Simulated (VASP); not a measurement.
**MgSe: single point with LDA**

The system is MgSe.

```
Mg Se
1.0
     0.00000    2.93566    2.93566
     2.93566    0.00000    2.93566
     2.93566    2.93566    0.00000
Mg Se
1 1
Direct
  0.00000 0.00000 0.00000
  0.25000 0.25000 0.25000
```

```
Program                : VASP 6.6.1
Task                   : single point
Functional             : LDA
Potentials or basis    : VASP PAW LDA potentials, release 64 (Mg, Se)
Cutoff                 : 600 eV
k mesh                 : 8 × 8 × 8
Occupations            : gaussian, width 0.02 eV
Spin                   : no spin polarisation
Dipole correction      : no
Further INCAR settings : ALGO = Normal; EDIFF = 1e-06; NBANDS = 11
```

```yaml
Pressure: -0.2 GPa
Band_gap_on_the_k_mesh: 2.57 eV
```

Levels at points of the mesh, in eV from the valence-band top:
```
           k point  band 1  band 2  band 3  band 4  band 5  band 6  band 7  band 8
(0.00, 0.00, 0.00)  -11.77    0.00    0.00    0.00    2.57    7.08    7.08    7.08
(0.50, 0.00, 0.00)  -11.16   -3.40   -0.39   -0.39    4.15    6.86    6.86    8.13
(0.50, 0.50, 0.00)  -10.96   -3.10   -1.18   -1.18    3.23    4.78   10.83   11.33
```

It took 30 s on 1 thread of Intel Xeon 8259CL (shared host), peak memory 0.18 GiB.
